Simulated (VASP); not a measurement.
# MgSe (F-43m) in VASP: notebook

MgSe is run at these levels: r2SCAN; tasks: single point.

Everything below comes from runs of VASP 6.6.1. Logs are shortened: lines on timing, memory, paths and dates and some standing lists are left out, and cuts for length are marked.

### Step 1. The cell of the first run

The structure is cubic, space group F-43m (No. 216). The conventional cell has a = 5.977 Å, b = 5.977 Å, c = 5.977 Å, α = 90.00°, β = 90.00°, γ = 90.00°. Mg (site symmetry -43m) has 4 Se at 2.59 Å within 3.4 Å. Se (site symmetry -43m) has 4 Mg at 2.59 Å within 3.4 Å.

### Step 2. Single point, r2SCAN (strain +0.5%)

POSCAR

```
MgSe
1.0
    0.0000000000      2.9884091925      2.9884091925
    2.9884091925      0.0000000000      2.9884091925
    2.9884091925      2.9884091925      0.0000000000
Mg Se
1 1
Direct
    0.0000000000      0.0000000000      0.0000000000
    0.2500000000      0.2500000000      0.2500000000
```

INCAR.step1

```
SYSTEM = MgSe
PREC = Accurate
ENCUT = 660
ISMEAR = 0
SIGMA = 0.01
LREAL = .False.
LASPH = .True.
NELM = 120
NBANDS = 11
GGA = PE
ALGO = Normal
EDIFF = 1E-5
LWAVE = .True.
LCHARG = .False.
GGA_COMPAT = .False.
```

INCAR.step2

```
SYSTEM = MgSe
PREC = Accurate
ENCUT = 660
EDIFF = 1E-6
ISMEAR = 0
SIGMA = 0.01
LREAL = .False.
LASPH = .True.
NELM = 120
ALGO = Normal
ISIF = 2
LWAVE = .False.
LCHARG = .False.
METAGGA = R2SCAN
LMIXTAU = .True.
NBANDS = 11
ISTART = 1
GGA_COMPAT = .False.
```

KPOINTS

```
Automatic mesh
0
Gamma
  8 8 8
  0 0 0
```

Potentials or basis: VASP PAW PBE potentials, release 64 (Mg, Se).

Launch:

```
cat potpaw_PBE.64/Mg/POTCAR potpaw_PBE.64/Se/POTCAR > POTCAR
cp INCAR.step1 INCAR
mpirun -np 1 vasp_std > vasp.out
cp INCAR.step2 INCAR
mpirun -np 1 vasp_std > vasp.out
```

OUTCAR:

```text
SYSTEM = MgSe
   PREC = Accurate
   ENCUT = 660
   EDIFF = 1E-6
   ISMEAR = 0
   LREAL = .False.
   LASPH = .True.
   NELM = 120
   ISIF = 2
   METAGGA = R2SCAN
   ISTART = 1

 ion  position               nearest neighbor table
   1  0.000  0.000  0.000-   2 2.59   2 2.59   2 2.59   2 2.59
   2  0.250  0.250  0.250-   1 2.59   1 2.59   1 2.59   1 2.59

  LATTYP: Found a face centered cubic cell.
 ALAT       =     5.9768183850

  Lattice vectors:

 A1 = (   0.0000000000,   2.9884091925,   2.9884091925)
 A2 = (   2.9884091925,   0.0000000000,   2.9884091925)
 A3 = (   2.9884091925,   2.9884091925,   0.0000000000)

Analysis of symmetry for initial positions (statically):
=====================================================================
 Subroutine PRICEL returns:
 Original cell was already a primitive cell.

 Routine SETGRP: Setting up the symmetry group for a
 face centered cubic supercell.

 Subroutine GETGRP returns: Found 24 space group operations
 (whereof 24 operations were pure point group operations)
 out of a pool of 48 trial point group operations.

The static configuration has the point symmetry T_d .

Analysis of symmetry for dynamics (positions and initial velocities):
=====================================================================
 Subroutine PRICEL returns:
 Original cell was already a primitive cell.

 Routine SETGRP: Setting up the symmetry group for a
 face centered cubic supercell.

 Subroutine GETGRP returns: Found 24 space group operations
 (whereof 24 operations were pure point group operations)
 out of a pool of 48 trial point group operations.

The dynamic configuration has the point symmetry T_d .

 Subroutine INISYM returns: Found 24 space group operations
 (whereof 24 operations are pure point group operations),
 and found     1 'primitive' translations

----------------------------------------------------------------------------------------

                                     Primitive cell

  volume of cell :      53.3765

  direct lattice vectors                    reciprocal lattice vectors
     0.000000000  2.988409192  2.988409192    -0.167313098  0.167313098  0.167313098
     2.988409192  0.000000000  2.988409192     0.167313098 -0.167313098  0.167313098
     2.988409192  2.988409192  0.000000000     0.167313098  0.167313098 -0.167313098

  length of vectors
     4.226248810  4.226248810  4.226248810     0.289794786  0.289794786  0.289794786

  position of ions in fractional coordinates (direct lattice)
     0.000000000  0.000000000  0.000000000
     0.250000000  0.250000000  0.250000000

  ion indices of the primitive-cell ions
   primitive index   ion index
                 1           1
                 2           2

----------------------------------------------------------------------------------------

 KPOINTS: Automatic mesh

Automatic generation of k-mesh.
 Grid dimensions read from file:
 generate k-points for:    8    8    8

 Generating k-lattice:

  Cartesian coordinates                     Fractional coordinates (reciprocal lattice)
    -0.020914137  0.020914137  0.020914137     0.125000000  0.000000000  0.000000000
     0.020914137 -0.020914137  0.020914137     0.000000000  0.125000000  0.000000000
     0.020914137  0.020914137 -0.020914137     0.000000000  0.000000000  0.125000000

  Length of vectors
     0.036224348  0.036224348  0.036224348

  Shift w.r.t. Gamma in fractional coordinates (k-lattice)
     0.000000000  0.000000000  0.000000000

 Subroutine IBZKPT returns following result:
 ===========================================

 Found     29 irreducible k-points:

 Following reciprocal coordinates:
            Coordinates               Weight
  0.000000  0.000000  0.000000      1.000000
  0.125000  0.000000  0.000000      8.000000
  0.250000  0.000000  0.000000      8.000000
  0.375000  0.000000  0.000000      8.000000
  0.500000  0.000000  0.000000      4.000000
  0.125000  0.125000  0.000000      6.000000
[... 16 lines left out ...]
  0.500000  0.250000  0.125000     48.000000
 -0.375000  0.250000  0.125000     24.000000
 [... further k-points ...]
   k-points           NKPTS =     29   k-points in BZ     NKDIM =     29   number of bands    NBANDS=     11
   number of dos      NEDOS =    301   number of ions     NIONS =      2
   total plane-waves  NPLWV =  46656
   dimension x,y,z NGX =    36 NGY =   36 NGZ =   36
   dimension x,y,z NGXF=    72 NGYF=   72 NGZF=   72
   ions per type =               1   1
   NGX,Y,Z   is equivalent  to a cutoff of  14.16, 14.16, 14.16 a.u.
   NGXF,Y,Z  is equivalent  to a cutoff of  28.32, 28.32, 28.32 a.u.
 SYSTEM =  MgSe
   PREC   = accura    normal or accurate (medium, high low for compatibility)
   ISTART =      1    job   : 0-new  1-cont  2-samecut
   ICHARG =      0    charge: 1-file 2-atom 10-const
   ISPIN  =      1    spin polarized calculation?
   LNONCOLLINEAR =      F non collinear calculations
   LSORBIT =      F    spin-orbit coupling
   LASPH  =      T    aspherical Exc in radial PAW
   ENCUT  =  660.0 eV  48.51 Ry    6.96 a.u.   8.85  8.85  8.85*2*pi/ulx,y,z
   NELM   =    120;   NELMIN=  2; NELMDL=  0     # of ELM steps
   EDIFF  = 0.1E-05   stopping-criterion for ELM
   LREAL  =      F    real-space projection
   EDIFFG = 0.1E-04   stopping-criterion for IOM
   NSW    =      0    number of steps for IOM
   IBRION =     -1    ionic relax: 0-MD 1-quasi-New 2-CG
   NFREE  =      0    steps in history (QN), initial steepest desc. (CG)
   ISIF   =      2    stress and relaxation
   ISYM   =      2    0-nonsym 1-usesym 2-fastsym
   POTIM  = 0.5000    time-step for ionic-motion
   TEBEG  =    0.0;   TEEND  =   0.0 temperature during run
   PSTRESS=    0.0 pullay stress
   NELECT =       8.0000    total number of electrons
   NUPDOWN=      -1.0000    fix difference up-down
   EMIN   =  10.00;   EMAX   =-10.00  energy-range for DOS
   EFERMI =   0.00;   METHOD = LEGACY
   ISMEAR =     0;   SIGMA  =   0.01  broadening in eV -4-tet -1-fermi 0-gaus
   EFERMI_NEDOS =   21; number of points for ismear=-14 and -15
   IALGO  =     38    algorithm
   IMIX   =      4    mixing-type and parameters
     AMIX     =   0.40;   BMIX     =  1.00
     AMIX_MAG =   1.60;   BMIX_MAG =  1.00
  volume/ion in A,a.u.               =      26.69       180.10
  Fermi-wavevector in a.u.,A,eV,Ry     =   0.869604  1.643313 10.288872  0.756211
  Thomas-Fermi vector in A             =   1.988450
   LORBIT       =      0    0 simple, 1 ext, 2 COOP (PROOUT), +10 PAW based schemes
   METAGGA = R2SCAN    functional components
   LHFCALC =     F    Hartree Fock is set to
   AEXX    =    0.0000 exact exchange contribution
   IVDW    =     0    specifies the selected vdW correction
   LEPSILON=     F    determine dielectric tensor
   LRPA    =     F    only Hartree local field effects (RPA)
 non-spin polarized calculation
 Gauss-broadening in eV      SIGMA  =   0.01
  energy-cutoff  :      660.00
  volume of cell :       53.38
 maximum number of plane-waves:      2085
   NGX = 17   NGY = 17   NGZ = 17

 number of electron       8.0000000 magnetization

 Free energy of the ion-electron system (eV)
  ---------------------------------------------------
  ext. energy  EPLUGINS =         0.00000000
  ---------------------------------------------------
  free energy    TOTEN  =       -21.39695383 eV

  energy without entropy =      -21.39695383  energy(sigma->0) =      -21.39695383

 E-fermi :   0.3794     XC(G=0):  -8.4781

 val. band max:        0.2716499240   @ k =   0.0000   0.0000   0.0000
 cond. band min:       3.5200283651   @ k =   0.0000   0.0000   0.0000
 fundamental gap:      3.2483784411
 Fermi energy:         0.3793625294

 k-point     1 :       0.0000    0.0000    0.0000
  band No.  band energies     occupation
      1     -11.6814      2.00000
      2       0.2716      2.00000
      3       0.2716      2.00000
      4       0.2716      2.00000
      5       3.5200      0.00000
      6       7.9984      0.00000
      7       7.9984      0.00000
      8       7.9984      0.00000
      9      11.1679      0.00000
     10      11.1679      0.00000
     11      12.7830      0.00000

 k-point     2 :       0.1250    0.0000    0.0000
  band No.  band energies     occupation
      1     -11.6082      2.00000
      2      -0.4481      2.00000
      3       0.2125      2.00000
      4       0.2125      2.00000
      5       4.2193      0.00000
      6       7.8327      0.00000
      7       8.1767      0.00000
      8       8.1767      0.00000
      9      10.6301      0.00000
     10      10.6301      0.00000
     11      12.6832      0.00000

 k-point     3 :       0.2500    0.0000    0.0000
  band No.  band energies     occupation
      1     -11.4207      2.00000
      2      -1.6357      2.00000
      3       0.0792      2.00000
      4       0.0792      2.00000
      5       5.0425      0.00000
      6       8.0276      0.00000
      7       8.2468      0.00000
      8       8.2468      0.00000
      9      10.6325      0.00000
     10      10.6325      0.00000
     11      11.8422      0.00000

 k-point     4 :       0.3750    0.0000    0.0000
  band No.  band energies     occupation
      1     -11.2150      2.00000
      2      -2.5442      2.00000
      3      -0.0427      2.00000
      4      -0.0427      2.00000
      5       5.1637      0.00000
      6       7.9304      0.00000
      7       7.9304      0.00000
      8       8.7595      0.00000
      9      11.8854      0.00000
     10      11.9311      0.00000
     11      11.9311      0.00000

 k-point     5 :       0.5000    0.0000    0.0000
  band No.  band energies     occupation
      1     -11.1235      2.00000
      2      -2.8819      2.00000
      3      -0.0904      2.00000
      4      -0.0904      2.00000
      5       5.1227      0.00000
      6       7.7713      0.00000
      7       7.7713      0.00000
      8       9.0049      0.00000
      9      12.6460      0.00000
     10      13.6980      0.00000
     11      13.6980      0.00000
[... 211 lines left out ...]
 k-point    21 :       0.5000    0.5000    0.0000
  band No.  band energies     occupation
      1     -10.9407      2.00000
      2      -2.6062      2.00000
      3      -0.8261      2.00000
      4      -0.8261      2.00000
      5       4.1679      0.00000
      6       5.7552      0.00000
      7      11.7623      0.00000
      8      12.3694      0.00000
      9      12.3694      0.00000
     10      14.5085      0.00000
     11      14.5085      0.00000

 k-point    22 :       0.3750    0.2500    0.1250
  band No.  band energies     occupation
      1     -11.2762      2.00000
      2      -1.8490      2.00000
      3      -0.6183      2.00000
      4      -0.1382      2.00000
      5       5.9194      0.00000
      6       6.9556      0.00000
      7       7.8126      0.00000
      8       9.3173      0.00000
      9       9.9781      0.00000
     10      12.5994      0.00000
     11      14.2411      0.00000

 k-point    23 :       0.5000    0.2500    0.1250
  band No.  band energies     occupation
      1     -11.1063      2.00000
      2      -2.3416      2.00000
      3      -0.9748      2.00000
      4      -0.3231      2.00000
      5       6.1910      0.00000
      6       6.8939      0.00000
      7       8.1228      0.00000
      8       9.2557      0.00000
      9      11.0784      0.00000
     10      13.2828      0.00000
     11      14.1828      0.00000

 k-point    24 :      -0.3750    0.2500    0.1250
  band No.  band energies     occupation
      1     -11.0318      2.00000
      2      -2.5500      2.00000
      3      -1.0809      2.00000
      4      -0.4212      2.00000
      5       6.2536      0.00000
      6       6.6489      0.00000
      7       8.9747      0.00000
      8       9.2183      0.00000
      9      11.2658      0.00000
     10      12.9230      0.00000
     11      14.4288      0.00000

 [... further k-points ...]

------------------------ aborting loop because EDIFF is reached ----------------------------------------

  FORCE on cell =-STRESS in cart. coord.  units (eV):
  Direction    XX          YY          ZZ          XY          YZ          ZX
  --------------------------------------------------------------------------------------
  -------------------------------------------------------------------------------------
  Total       -0.3106408     -0.3106408     -0.3106408      0.0000000     -0.0000000     -0.0000000
  in kB       -9.3243570     -9.3243570     -9.3243570      0.0000000     -0.0000000     -0.0000000
  external PRESSURE =      -9.3243570 kB  Pullay stress =       0.0000000 kB

 VOLUME and BASIS-vectors are now :
 -----------------------------------------------------------------------------
  energy-cutoff  :      660.00
  volume of cell :       53.38
      direct lattice vectors                 reciprocal lattice vectors
     0.000000000  2.988409192  2.988409192    -0.167313098  0.167313098  0.167313098
     2.988409192  0.000000000  2.988409192     0.167313098 -0.167313098  0.167313098
     2.988409192  2.988409192  0.000000000     0.167313098  0.167313098 -0.167313098

 POSITION                                       TOTAL-FORCE (eV/Angst)
 -----------------------------------------------------------------------------------
      0.00000      0.00000      0.00000        -0.000000     -0.000000     -0.000000
      1.49420      1.49420      1.49420         0.000000      0.000000      0.000000
 -----------------------------------------------------------------------------------
    total drift:                                0.000000      0.000000      0.000000

  FREE ENERGIE OF THE ION-ELECTRON SYSTEM (eV)
  ---------------------------------------------------
  free  energy   TOTEN  =       -21.3969538297 eV

  energy  without entropy=      -21.3969538297  energy(sigma->0) =      -21.39695383
```

Run time: 73 s. Hardware: 1 thread of Intel Xeon Platinum 8375C at 2.90GHz (Ice Lake), shared host; peak memory 0.22 GiB.

Results:

```
Free energy            : -21.3970 eV
Pressure               : -0.9 GPa
Band gap on the k mesh : 3.25 eV, direct
```

Caveat: the cell differs from its parent crystal (strain +0.5%); the PAW data sets were made with another functional, which shifts forces and pressure a little.

### Step 3. Single point, r2SCAN (strain +3.0%)

POSCAR

```
MgSe
1.0
    0.0000000000      3.0627477297      3.0627477297
    3.0627477297      0.0000000000      3.0627477297
    3.0627477297      3.0627477297      0.0000000000
Mg Se
1 1
Direct
    0.0000000000      0.0000000000      0.0000000000
    0.2500000000      0.2500000000      0.2500000000
```

INCAR.step1

```
ALGO = Normal
EDIFF = 1E-5
ENCUT = 660
GGA = PE
GGA_COMPAT = F
ISMEAR = 0
LASPH = T
LCHARG = F
LREAL = F
LWAVE = T
NBANDS = 11
NELM = 120
PREC = Accurate
SIGMA = 0.01
```

INCAR.step2

```
ALGO = Normal
EDIFF = 1E-6
ENCUT = 660
GGA_COMPAT = F
ISIF = 2
ISMEAR = 0
ISTART = 1
LASPH = T
LCHARG = F
LMIXTAU = T
LREAL = F
LWAVE = F
METAGGA = R2SCAN
NBANDS = 11
NELM = 120
PREC = Accurate
SIGMA = 0.01
```

KPOINTS

```
k-points
0
Gamma
  8 8 8
```

Potentials or basis: VASP PAW PBE potentials, release 64 (Mg, Se).

Launch:

```
cat potpaw_PBE.64/Mg/POTCAR potpaw_PBE.64/Se/POTCAR > POTCAR
cp INCAR.step1 INCAR
mpirun -np 1 vasp_std > vasp.out
cp INCAR.step2 INCAR
mpirun -np 1 vasp_std > vasp.out
```

It took 50 s on 1 thread of Intel Xeon Platinum 8375C at 2.90GHz (Ice Lake), shared host; peak memory 0.23 GiB.

Results (log left out):

```yaml
Free_energy: -21.3335 eV
Pressure: -3.9 GPa
Band_gap_on_the_k_mesh: 2.92 eV, direct
```

Levels at points of the mesh, in eV from the valence-band top:
```tsv
k point	band 2	band 3	band 4	band 5	band 6	band 7
(0.00, 0.00, 0.00)	0.00	0.00	0.00	2.92	7.53	7.53
(0.50, 0.00, 0.00)	-2.91	-0.33	-0.33	4.59	7.38	7.38
(0.50, 0.50, 0.00)	-2.67	-1.00	-1.00	3.94	5.36	10.80
```

Caveat: the cell differs from its parent crystal (strain +3.0%); the PAW data sets were made with another functional, which shifts forces and pressure a little.
